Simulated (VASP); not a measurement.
## Si15GeC15 (a cell with a defect): single point with PBE

System: Si15GeC15 (a cell with a defect).

```
Si Ge C
1.0
     6.18792    0.00000    0.00000
    -3.09396    5.35890    0.00000
     0.00000    0.00000   10.12878
Si Ge C
15 1 15
Direct
  0.33039 0.16861 0.93922
  0.00154 0.99357 0.71783
  0.99318 0.00027 0.18397
  0.33190 0.66610 0.93845
  0.16827 0.81872 0.43114
  0.00922 0.49233 0.69219
  0.99474 0.49629 0.18641
  0.82694 0.16161 0.94070
  0.68739 0.35550 0.43481
  0.49682 0.99718 0.68782
  0.48969 0.00851 0.18409
  0.83530 0.66189 0.94481
  0.63694 0.84911 0.42121
  0.52178 0.51619 0.69558
  0.49642 0.50221 0.18450
  0.18123 0.31642 0.43592
  0.33623 0.17430 0.74341
  0.16548 0.33048 0.24016
  0.99593 0.99702 0.99808
  0.34001 0.66714 0.74770
  0.15397 0.82909 0.24749
  0.01063 0.48894 0.50417
  0.99961 0.49337 0.99961
  0.82913 0.15480 0.74681
  0.66391 0.34063 0.24802
  0.49059 0.01775 0.49760
  0.49232 0.00129 0.99618
  0.85023 0.66301 0.75912
  0.65598 0.84286 0.24044
  0.63764 0.60560 0.51234
  0.50016 0.50095 0.99701
```

```json
{"Program": "VASP 6.6.1", "Task": "single point", "Functional": "PBE", "Potentials or basis": "VASP PAW PBE potentials, release 64 (Si, Ge_d, C)", "Cutoff": "520 eV", "k mesh": "1 × 1 × 1", "Occupations": "fermi-dirac, width 0.01 eV", "Spin": "no spin polarisation"}
```

| Quantity | Value |
| --- | --- |
| Largest force | 3.007 eV/Å |

Forces in eV/Å, atoms in the order of the input:
```
Si   0.062  0.066  0.009
Si   0.182  0.348  0.374
Si   0.050  0.032 -0.027
Si   0.022  0.009 -0.046
Si   0.654  0.237 -0.084
Si  -0.017  0.145 -0.025
Si   0.005 -0.008 -0.020
Si   0.018  0.019  0.037
Si   0.084 -0.017  0.062
Si   0.016  0.028  0.079
Si   0.124  0.018  0.048
Si  -0.017  0.090 -0.100
Si   0.213 -0.208  0.160
Si   0.046  0.211 -0.499
Si   0.072  0.019 -0.006
Ge  -0.151  0.174 -0.040
C    0.155  0.171  0.055
C    0.036  0.042 -0.028
C    0.047  0.059  0.011
C   -0.041  0.031  0.040
C    0.083 -0.001 -0.035
C   -0.284  0.254 -0.036
C   -0.045  0.050 -0.064
C    0.021  0.084  0.001
C    0.044 -0.015 -0.005
C    0.291  0.075  0.012
C    0.062 -0.008  0.041
C    0.021  0.288 -0.251
C    0.192 -0.007  0.050
C   -1.990 -2.231  0.322
C    0.046  0.045 -0.032
```

Levels at points of the mesh, in eV from the Fermi level:
```csv
k point,band 64,band 65,band 66,band 67,band 68,band 69
"(0.00, 0.00, 0.00)",-0.50,-0.34,-0.28,1.55,1.91,1.96
```

Wall time 80 s on 1 thread of Intel Xeon 8481C (shared host), peak memory 0.4 GiB.

Caveat: the k points lie up to 1.17 Å⁻¹ apart, too coarse for converged energies, forces and pressures; the cell carries a net charge on a neutralising background, which shifts energy and pressure; the cell is charged against a uniform background, so pressure and absolute levels hang on convention.
